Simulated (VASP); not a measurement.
Wanted: the native input for a VASP 6.6.1 run.

| Item | Value |
| --- | --- |
| Task | single point |
| Functional | PBE |
| Potentials or basis | VASP PAW PBE potentials, release 64 (H) |
| Cutoff | 520 eV |
| k mesh | 20 × 20 × 20 |
| Occupations | fermi-dirac, width 0.05 eV |
| Spin | no spin polarisation |
| Dipole correction | no |
| Further INCAR settings | ALGO = Normal; EDIFF = 1e-06; NBANDS = 6 |

The structure of H lies in POSCAR:

```
H
1.0
    0.0000000000      1.1494004017      1.1494004017
    1.1494004017      0.0000000000      1.1494004017
    1.1494004017      1.1494004017      0.0000000000
H
1
Direct
    0.0000000000      0.0000000000      0.0000000000
```

This cell differs from its parent crystal: volume scaled by 1.02.

The input as run:

INCAR

```
SYSTEM = H
  ALGO = Normal
  EDIFF = 1E-6
  ENCUT = 520
  GGA = PE
  ISIF = 2
  ISMEAR = -1
  LASPH = .True.
  LCHARG = .True.
  LELF = .True.
  LREAL = .False.
  LVHAR = .True.
  LWAVE = .False.
  NBANDS = 6
  NELM = 80
  PREC = Accurate
  SIGMA = 0.05
```

KPOINTS

```
k-points
0
Gamma
  20 20 20
  0 0 0
```

Potentials or basis: VASP PAW PBE potentials, release 64 (H).

Command:

```bash
$ cat potpaw_PBE.64/H/POTCAR > POTCAR
$ mpirun -np 1 vasp_std > vasp.out
```

It gave:

```
Pressure : -2.8 GPa
```

Run time: 2 s on 1 thread of Intel Xeon 6975P-C, with other jobs on the host, peak memory 0.1 GiB.
